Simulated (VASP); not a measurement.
Wanted: the native input for a VASP 6.6.1 run.

```yaml
Task: relaxation of cell and atoms
Functional: PBE
Dispersion: D3(BJ)
Potentials_or_basis: VASP PAW PBE potentials, release 64 (Sn_d, O)
Cutoff: 600 eV
k_mesh: 6 × 6 × 4
Occupations: gaussian, width 0.1 eV
Spin: no spin polarisation
Dipole_correction: no
Further_INCAR_settings: ALGO = Normal; EDIFF = 1e-07; IBRION = 2; EDIFFG = -0.05; NSW = 100; ISIF = 3
```

The structure of SnO lies in POSCAR:

```
SnO
1.0
    3.8177943020     -0.0099278848     -0.0092210665
   -0.0552028283      3.8196662877      0.0047057401
    0.0132860560     -0.0738959995      4.9207070707
Sn O
2 2
Direct
    0.5267023488     -0.0073596173      0.2373067943
    0.0064368391      0.4875387296      0.7631256020
   -0.0000140639     -0.0277163846      0.0126135102
    0.5094850500      0.4901211661     -0.0021262799
```

These files were run (other wordings do the same):

INCAR

```
ALGO = Normal
EDIFF = 1E-7
EDIFFG = -0.05
ENCUT = 600
GGA = PE
GGA_COMPAT = False
IBRION = 2
ISIF = 3
ISMEAR = 0
IVDW = 12
LASPH = True
LCHARG = False
LREAL = False
LWAVE = False
NELM = 120
NELMIN = 4
NSW = 100
PREC = Accurate
SIGMA = 0.1
```

KPOINTS

```
k-points
0
Gamma
  6 6 4
```

Potentials or basis: VASP PAW PBE potentials, release 64 (Sn_d, O).

Run with:

```console
$ cat potpaw_PBE.64/Sn_d/POTCAR potpaw_PBE.64/O/POTCAR > POTCAR
$ mpirun -np 1 vasp_std > vasp.out
```

It gave:

```json
{
  "Relaxed volume": "17.34 Å³/atom",
  "Relaxed cell": "a = 3.853 Å, b = 3.804 Å, c = 4.732 Å, α = 89.89°, β = 90.03°, γ = 89.96°",
  "Space group after relaxing (to 0.1 Å)": "P4/nmm (No. 129)",
  "Energy gained by relaxing": "20.4 meV/atom",
  "Ionic steps": "12",
  "Pressure after relaxing": "0.0 GPa",
  "Largest force after relaxing": "0.021 eV/Å",
  "Band gap on the k mesh": "zero (bands 20 and 21 overlap by 0.10 eV)",
  "Dispersion energy per atom": "-0.237 eV"
}
```

Caveat: semilocal functionals underestimate gaps, and a narrow one can read as zero; spin-orbit coupling is left out, which moves the levels of the heavy elements; the relaxation stopped at a loose force limit of 0.05 eV/Å, so its end isn't a converged minimum.

Run time: 15 min on 1 thread of Oxide Virtual Turin-like Processor, on a shared host, peak memory 0.27 GiB.
